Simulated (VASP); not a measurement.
# Ni (Pm-3m) in VASP: notebook

Ni is run at these levels: PBE; tasks: single point.

Everything below comes from runs of VASP 6.6.1. Logs are shortened: lines on timing, memory, paths and dates and some standing lists are left out, and cuts for length are marked.

### 1 The cell of the first run

It takes space group Pm-3m (No. 221, cubic). The conventional cell has a = 2.263 Å, b = 2.263 Å, c = 2.263 Å, α = 90.00°, β = 90.00°, γ = 90.00°. Ni (site symmetry m-3m) has 6 Ni at 2.26 Å within 3.0 Å.

### 2 Single point, PBE (volume scaled by 0.92)

Contents of INCAR:

```
ALGO     = Normal         # electronic algorithm
EDIFF    = 1E-6           # SCF threshold, eV
ENCUT    = 600            # plane-wave cutoff, eV
GGA      = PE             # functional
GGA_COMPAT= False        
ISIF     = 2              # what is computed and relaxed
ISMEAR   = -1             # smearing method
LASPH    = True           # aspherical terms in the spheres
LCHARG   = False          # write CHGCAR
LREAL    = False          # projectors in reciprocal space
LWAVE    = False          # write WAVECAR
NBANDS   = 11             # bands
NELM     = 120            # most SCF steps
PREC     = Accurate       # precision mode
SIGMA    = 0.1            # smearing width, eV
```

Contents of KPOINTS:

```
k-points
0
Gamma
  15 15 15
```

Contents of POSCAR:

```
Ni
1.0
    2.2627502759      0.0000000000      0.0000000000
    0.0000000000      2.2627502759      0.0000000000
    0.0000000000      0.0000000000      2.2627502759
Ni
1
Direct
    0.0000000000      0.0000000000      0.0000000000
```

Potentials or basis: VASP PAW PBE potentials, release 64 (Ni).

The run is started by

```sh
$ cat potpaw_PBE.64/Ni/POTCAR > POTCAR
$ mpirun -np 1 vasp_std > vasp.out
```

OUTCAR:

```text
EDIFF = 1E-6
   ENCUT = 600
   GGA = PE
   ISIF = 2
   ISMEAR = -1
   LASPH = True
   LREAL = False
   NELM = 120
   PREC = Accurate

 ion  position               nearest neighbor table
   1  0.000  0.000  0.000-

  LATTYP: Found a simple cubic cell.
 ALAT       =     2.2627502759

  Lattice vectors:

 A1 = (   2.2627502759,   0.0000000000,   0.0000000000)
 A2 = (   0.0000000000,   2.2627502759,   0.0000000000)
 A3 = (   0.0000000000,   0.0000000000,   2.2627502759)

Analysis of symmetry for initial positions (statically):
=====================================================================
 Subroutine PRICEL returns:
 Original cell was already a primitive cell.

 Routine SETGRP: Setting up the symmetry group for a
 simple cubic supercell.

 Subroutine GETGRP returns: Found 48 space group operations
 (whereof 48 operations were pure point group operations)
 out of a pool of 48 trial point group operations.

The static configuration has the point symmetry O_h .

Analysis of symmetry for dynamics (positions and initial velocities):
=====================================================================
 Subroutine PRICEL returns:
 Original cell was already a primitive cell.

 Routine SETGRP: Setting up the symmetry group for a
 simple cubic supercell.

 Subroutine GETGRP returns: Found 48 space group operations
 (whereof 48 operations were pure point group operations)
 out of a pool of 48 trial point group operations.

The dynamic configuration has the point symmetry O_h .

 Subroutine INISYM returns: Found 48 space group operations
 (whereof 48 operations are pure point group operations),
 and found     1 'primitive' translations

----------------------------------------------------------------------------------------

                                     Primitive cell

  volume of cell :      11.5854

  direct lattice vectors                    reciprocal lattice vectors
     2.262750276  0.000000000  0.000000000     0.441940063  0.000000000  0.000000000
     0.000000000  2.262750276  0.000000000     0.000000000  0.441940063  0.000000000
     0.000000000  0.000000000  2.262750276     0.000000000  0.000000000  0.441940063

  length of vectors
     2.262750276  2.262750276  2.262750276     0.441940063  0.441940063  0.441940063

  position of ions in fractional coordinates (direct lattice)
     0.000000000  0.000000000  0.000000000

  ion indices of the primitive-cell ions
   primitive index   ion index
                 1           1

----------------------------------------------------------------------------------------

 KPOINTS: k-points

Automatic generation of k-mesh.
 Grid dimensions read from file:
 generate k-points for:   15   15   15

 Generating k-lattice:

  Cartesian coordinates                     Fractional coordinates (reciprocal lattice)
     0.029462671  0.000000000  0.000000000     0.066666667  0.000000000  0.000000000
     0.000000000  0.029462671  0.000000000     0.000000000  0.066666667  0.000000000
     0.000000000  0.000000000  0.029462671     0.000000000  0.000000000  0.066666667

  Length of vectors
     0.029462671  0.029462671  0.029462671

  Shift w.r.t. Gamma in fractional coordinates (k-lattice)
     0.000000000  0.000000000  0.000000000

 Subroutine IBZKPT returns following result:
 ===========================================

 Found    120 irreducible k-points:

 Following reciprocal coordinates:
            Coordinates               Weight
  0.000000  0.000000  0.000000      1.000000
  0.066667  0.000000  0.000000      6.000000
  0.133333  0.000000  0.000000      6.000000
  0.200000  0.000000  0.000000      6.000000
  0.266667  0.000000  0.000000      6.000000
  0.333333  0.000000  0.000000      6.000000
[... 16 lines left out ...]
  0.266667  0.200000  0.000000     24.000000
  0.333333  0.200000  0.000000     24.000000
 [... further k-points ...]
   k-points           NKPTS =    120   k-points in BZ     NKDIM =    120   number of bands    NBANDS=     11
   number of dos      NEDOS =    301   number of ions     NIONS =      1
   total plane-waves  NPLWV =   5832
   dimension x,y,z NGX =    18 NGY =   18 NGZ =   18
   dimension x,y,z NGXF=    36 NGYF=   36 NGZF=   36
   ions per type =               1
   NGX,Y,Z   is equivalent  to a cutoff of  13.22, 13.22, 13.22 a.u.
   NGXF,Y,Z  is equivalent  to a cutoff of  26.45, 26.45, 26.45 a.u.
 SYSTEM =  unknown system
   PREC   = accura    normal or accurate (medium, high low for compatibility)
   ISTART =      0    job   : 0-new  1-cont  2-samecut
   ICHARG =      2    charge: 1-file 2-atom 10-const
   ISPIN  =      1    spin polarized calculation?
   LNONCOLLINEAR =      F non collinear calculations
   LSORBIT =      F    spin-orbit coupling
   LASPH  =      T    aspherical Exc in radial PAW
   ENCUT  =  600.0 eV  44.10 Ry    6.64 a.u.   4.52  4.52  4.52*2*pi/ulx,y,z
   NELM   =    120;   NELMIN=  2; NELMDL= -5     # of ELM steps
   EDIFF  = 0.1E-05   stopping-criterion for ELM
   LREAL  =      F    real-space projection
   EDIFFG = 0.1E-04   stopping-criterion for IOM
   NSW    =      0    number of steps for IOM
   IBRION =     -1    ionic relax: 0-MD 1-quasi-New 2-CG
   NFREE  =      0    steps in history (QN), initial steepest desc. (CG)
   ISIF   =      2    stress and relaxation
   ISYM   =      2    0-nonsym 1-usesym 2-fastsym
   POTIM  = 0.5000    time-step for ionic-motion
   TEBEG  =    0.0;   TEEND  =   0.0 temperature during run
   PSTRESS=    0.0 pullay stress
   NELECT =      10.0000    total number of electrons
   NUPDOWN=      -1.0000    fix difference up-down
   EMIN   =  10.00;   EMAX   =-10.00  energy-range for DOS
   EFERMI =   0.00;   METHOD = LEGACY
   ISMEAR =    -1;   SIGMA  =   0.10  broadening in eV -4-tet -1-fermi 0-gaus
   EFERMI_NEDOS =   21; number of points for ismear=-14 and -15
   IALGO  =     38    algorithm
   IMIX   =      4    mixing-type and parameters
     AMIX     =   0.40;   BMIX     =  1.00
     AMIX_MAG =   1.60;   BMIX_MAG =  1.00
  volume/ion in A,a.u.               =      11.59        78.18
  Fermi-wavevector in a.u.,A,eV,Ry     =   1.558732  2.945577 33.057346  2.429646
  Thomas-Fermi vector in A             =   2.662194
   LORBIT       =      0    0 simple, 1 ext, 2 COOP (PROOUT), +10 PAW based schemes
   GGA     = PE    functional components
   LHFCALC =     F    Hartree Fock is set to
   AEXX    =    0.0000 exact exchange contribution
   IVDW    =     0    specifies the selected vdW correction
   LEPSILON=     F    determine dielectric tensor
   LRPA    =     F    only Hartree local field effects (RPA)
 non-spin polarized calculation
  energy-cutoff  :      600.00
  volume of cell :       11.59
 maximum number of plane-waves:       400
 NGX is ok and might be reduce to    18
   NGX =  9   NGY =  9   NGZ =  9

 number of electron      10.0000000 magnetization

 number of electron       9.9999995 magnetization

 Free energy of the ion-electron system (eV)
  ---------------------------------------------------
  ext. energy  EPLUGINS =         0.00000000
  ---------------------------------------------------
  free energy    TOTEN  =        -4.75687246 eV

  energy without entropy =       -4.68697766  energy(sigma->0) =       -4.72192506

 E-fermi :   8.4896     XC(G=0): -12.7848

 val. band max:        8.4847711538   @ k =   0.2000   0.0667   0.0667
 cond. band min:       8.4942071565   @ k =   0.0667   0.0667   0.0000
 fundamental gap:      0.0094360027
 Fermi energy:         8.4896111683

 k-point     1 :       0.0000    0.0000    0.0000
  band No.  band energies     occupation
      1       0.0330      2.00000
      2       4.8085      2.00000
      3       4.8085      2.00000
      4       8.5558      0.68074
      5       8.5558      0.68074
      6       8.5558      0.68073
      7      29.0316      0.00000
      8      29.0316      0.00000
      9      29.0316      0.00000
     10      33.0551      0.00000
     11      33.0551      0.00000

 k-point     2 :       0.0667    0.0000    0.0000
  band No.  band energies     occupation
      1       0.1729      2.00000
      2       4.8291      2.00000
      3       4.8746      2.00000
      4       8.4992      0.95212
      5       8.4992      0.95212
      6       8.5603      0.66064
      7      27.2304      0.00000
      8      29.2237      0.00000
      9      29.2237      0.00000
     10      33.0760      0.00000
     11      34.3256      0.00000

 k-point     3 :       0.1333    0.0000    0.0000
  band No.  band energies     occupation
      1       0.5844      2.00000
      2       4.8877      2.00000
      3       5.0667      2.00000
      4       8.3420      1.62787
      5       8.3420      1.62787
      6       8.5731      0.60538
      7      24.3108      0.00000
      8      29.7878      0.00000
      9      29.7878      0.00000
     10      33.1391      0.00000
     11      35.3706      0.00000

 k-point     4 :       0.2000    0.0000    0.0000
  band No.  band energies     occupation
      1       1.2407      2.00000
      2       4.9748      2.00000
      3       5.3679      2.00000
      4       8.1175      1.95271
      5       8.1175      1.95271
      6       8.5919      0.52886
      7      21.3962      0.00000
      8      30.6918      0.00000
      9      30.6918      0.00000
     10      33.2434      0.00000
     11      35.7965      0.00000
[... 239 lines left out ...]
 k-point    22 :       0.2000    0.2000    0.0000
  band No.  band energies     occupation
      1       2.3593      2.00000
      2       5.3014      2.00000
      3       5.7932      2.00000
      4       7.7190      1.99910
      5       8.1238      1.94974
      6       8.2231      1.86982
      7      21.7287      0.00000
      8      23.5843      0.00000
      9      32.2991      0.00000
     10      34.8707      0.00000
     11      38.8853      0.00000

 k-point    23 :       0.2667    0.2000    0.0000
  band No.  band energies     occupation
      1       3.1017      2.00000
      2       5.4124      2.00000
      3       6.1333      2.00000
      4       7.6335      1.99962
      5       7.9260      1.99289
      6       8.2161      1.87814
      7      19.5536      0.00000
      8      23.9039      0.00000
      9      33.4664      0.00000
     10      35.1988      0.00000
     11      36.4061      0.00000

 k-point    24 :       0.3333    0.2000    0.0000
  band No.  band energies     occupation
      1       3.8747      2.00000
      2       5.4881      2.00000
      3       6.3200      2.00000
      4       7.7112      1.99917
      5       7.9436      1.99153
      6       8.2425      1.84419
      7      17.1036      0.00000
      8      24.9409      0.00000
      9      33.9348      0.00000
     10      34.8850      0.00000
     11      35.6856      0.00000

 [... further k-points ...]
[... 5 lines left out ...]
  --------------------------------------------------------------------------------------
  -------------------------------------------------------------------------------------
  Total        1.0393772      1.0393772      1.0393772      0.0000000     -0.0000000      0.0000000
  in kB      143.7387602    143.7387602    143.7387602      0.0000000     -0.0000000      0.0000000
  external PRESSURE =     143.7387602 kB  Pullay stress =       0.0000000 kB

 VOLUME and BASIS-vectors are now :
 -----------------------------------------------------------------------------
  energy-cutoff  :      600.00
  volume of cell :       11.59
      direct lattice vectors                 reciprocal lattice vectors
     2.262750276  0.000000000  0.000000000     0.441940063  0.000000000  0.000000000
     0.000000000  2.262750276  0.000000000     0.000000000  0.441940063  0.000000000
     0.000000000  0.000000000  2.262750276     0.000000000  0.000000000  0.441940063

 POSITION                                       TOTAL-FORCE (eV/Angst)
 -----------------------------------------------------------------------------------
      0.00000      0.00000      0.00000         0.000000      0.000000      0.000000
 -----------------------------------------------------------------------------------
    total drift:                               -0.000000      0.000000      0.000000

  FREE ENERGIE OF THE ION-ELECTRON SYSTEM (eV)
  ---------------------------------------------------
  free  energy   TOTEN  =        -4.7568724644 eV

  energy  without entropy=       -4.6869776610  energy(sigma->0) =       -4.72192506
```

It took 10 s on 1 thread of Intel Xeon Platinum 8259CL at 2.50GHz (Skylake/Cascade Lake), shared host; peak memory 0.13 GiB.

Results:

```
Free energy            : -4.7569 eV
Pressure               : 14.4 GPa
Band gap on the k mesh : zero (band 5 reaches 9.34 eV, above the bottom of band 6 at 8.03 eV)
```

Caveat: the cell differs from its parent crystal (volume scaled by 0.92); the run has no spin polarisation.

### 3 Single point, PBE

This run uses another cell than the first one, of 12.59 Å³/atom, 1.087 times its volume.

Contents of INCAR:

```
  PREC = Accurate
  ENCUT = 600
  EDIFF = 1E-6
  ISMEAR = -1
  SIGMA = 0.1
  LREAL = F
  LASPH = T
  NELM = 120
  ALGO = Normal
  ISIF = 2
  LWAVE = F
  LCHARG = F
  GGA = PE
  NBANDS = 11
  GGA_COMPAT = F
```

Contents of KPOINTS:

```
Automatic mesh
0
Gamma
  15 15 15
```

Contents of POSCAR:

```
Ni
1.0
    2.3265230022      0.0000000000      0.0000000000
    0.0000000000      2.3265230022      0.0000000000
    0.0000000000      0.0000000000      2.3265230022
Ni
1
Direct
    0.0000000000      0.0000000000      0.0000000000
```

Potentials or basis: VASP PAW PBE potentials, release 64 (Ni).

The run is started by

```sh
$ cat potpaw_PBE.64/Ni/POTCAR > POTCAR
$ mpirun -np 1 vasp_std > vasp.out
```

Run time: 13 s. Hardware: 1 thread of Intel Xeon Platinum 8259CL at 2.50GHz (Skylake/Cascade Lake), shared host; peak memory 0.13 GiB.

It converged, with:

* Free energy: -4.7981 eV
* Pressure: -0.2 GPa
* Band gap on the k mesh: zero (band 5 reaches 8.14 eV, above the bottom of band 6 at 6.98 eV)

Levels at points of the mesh, in eV from the Fermi level:
```
           k point  band 2  band 3  band 4  band 5  band 6  band 7  band 8  band 9
(0.00, 0.00, 0.00)   -3.28   -3.28    0.05    0.05    0.05   19.53   19.53   19.53
```

Caveat: the run has no spin polarisation. Spin polarisation is off, so any magnetic state and its effect on volume and gap are missing.
